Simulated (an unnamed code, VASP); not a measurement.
**One calculation of Ge4Pd, two programs**

The input INCAR:

```
PREC = Accurate
ENCUT = 520
EDIFF = 1E-6
ISMEAR = 0
SIGMA = 0.1
LREAL = False
LASPH = True
NELM = 150
ALGO = Normal
ISIF = 2
LWAVE = False
LCHARG = False
ISPIN = 2
MAGMOM = 0 0 0 0 1
LORBIT = 11
LMAXMIX = 4
GGA = PE
NBANDS = 45
```

The input KPOINTS:

```
Automatic mesh
0
Gamma
  4 4 4
```

Contents of POSCAR:

```
Ge4Pd
1.0
    4.0221922414      0.0000000000      0.0000000000
    0.0000000000      4.0221922414      0.0000000000
    0.0000000000      0.0000000000      6.0734306436
Ge Pd
4 1
Direct
    0.0000000000      0.5000000000      0.7186959507
    0.5000000000      0.0000000000      0.7186959507
    0.0000000000      0.5000000000      0.2813040493
    0.5000000000      0.0000000000      0.2813040493
    0.0000000000      0.0000000000      0.0000000000
```

Input for the unnamed code:

```yaml
crystal:
  lattice:
    - [4.0221922414, 0.0, 0.0]
    - [0.0, 4.0221922414, 0.0]
    - [0.0, 0.0, 6.0734306436]
  atoms:
    - { symbol: Ge, position: [0.0, 0.5, 0.7186959507] }
    - { symbol: Ge, position: [0.5, 0.0, 0.7186959507] }
    - { symbol: Ge, position: [0.0, 0.5, 0.2813040493] }
    - { symbol: Ge, position: [0.5, 0.0, 0.2813040493] }
    - { symbol: Pd, position: [0.0, 0.0, 0.0], spin: 1.0 }
basis:
  ecutwfc: 420
kpoints:
  mp_grid: { grid: [4, 4, 4] }
hamiltonian:
  xc: pbe
scf:
  occupations: { method: gaussian, width: 0.1 }
  lower_state_search: "off"
output:
  forces: true
  stress: true
  eigenvalues: true
  populations: true
magnetization:
  spin_polarized: true
```

Alike in both runs: task single point; functional PBE; k mesh 4 × 4 × 4; occupations gaussian, width 0.1 eV; collinear spin.

```csv
,VASP,unnamed code
version,VASP 6.6.1,unnamed code
potentials or method,"VASP PAW PBE potentials, release 64 (Ge_d, Pd)","scalar-relativistic, plane waves, PAW"
plane-wave cutoff (eV),520,420
valence electrons in the cell,66,74
```

VASP gave:

- gap on the k mesh at the Fermi level (eV): none
- pressure (GPa): -0.1
- traceless stress, the component that is largest in VASP (GPa): -0.07
- rms of the force components (eV/Å): 0.006
- net moment per atom (μB): 0.00

**Question.** What did the unnamed code give for the same quantities?

**Answer.** gap on the k mesh at the Fermi level (eV): none; pressure (GPa): -0.1; traceless stress, the component that is largest in VASP (GPa): -0.07; rms of the force components (eV/Å): 0.003; net moment per atom (μB): 0.00.

Atom by atom the forces differ by 0.003 eV/Å (rms over components). A gap of «none» marks a metal or a gap that the smearing closes. With one functional, cell and mesh, what is left measures potentials, basis and numerics. VASP's potentials hold 66 valence electrons a cell and the unnamed code's 74, so a difference there can come from the potentials and not from the codes. The unnamed code's warnings: seeded moment not kept.

The k mesh is coarse, so the values compare programs but aren't converged.

Cost of the runs:

- unnamed code: 23 s of wall time on 1 thread of an Intel Xeon at 2.7 GHz, started by `dft run input.yaml --threads 1 --pin off --max-ram 2560MiB --backend cpu --events-out ev --progress --plain --runs-dir out`.

Each run was timed once on a host shared with other jobs, which can slow it. A run may also have computed things that aren't shown. The unnamed code was a development build. These times show the scale of the cost.
